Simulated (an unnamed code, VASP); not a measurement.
**Ga in VASP and in the unnamed code**

```
Ga
1.0
     2.31156   -3.87320    0.00000
     2.31156    3.87320    0.00000
     0.00000    0.00000    4.54566
Ga
4
Cartesian
  2.3116 -2.6665 0.3817
  2.3116 -1.2067 2.6545
  2.3116 2.6665 4.1640
  2.3116 1.2067 1.8911
```

Alike in both runs: functional PBE; k mesh 8 × 8 × 7; occupations fermi-dirac, width 0.1 eV; no spin polarisation.

The unnamed code relaxed the structure, and its values are those at the end. VASP's run is a single point on that final structure, the one shown.

|  | VASP | unnamed code |
| --- | --- | --- |
| version | VASP 6.6.1 | unnamed code |
| potentials or method | VASP PAW PBE potentials, release 64 (Ga_d) | plane waves (420 eV) with PAW (set soft_1), scalar-relativistic |
| plane-wave cutoff (eV) | 500 | 420 |
| valence electrons in the cell | 52 | 52 |

VASP gave:

```
pressure (GPa)                     : 0.1
rms of the force components (eV/Å) : 0.005
```

**Question.** Which values does the unnamed code return?

**Answer.** Pressure (GPa): 0.0; rms of the force components (eV/Å): 0.005.

Time and hardware:

- unnamed code: 36 s of wall time on 2 threads of an Arm Neoverse V1, started by `dft run input.yaml --threads 2 --pin off --max-ram 5120MiB --backend cpu --events-out ev --progress --plain --runs-dir out`.

Each run was timed once on a shared host, so it is rough. The unnamed code's time covers its whole relaxation, of 6 steps. The unnamed code was a development build.
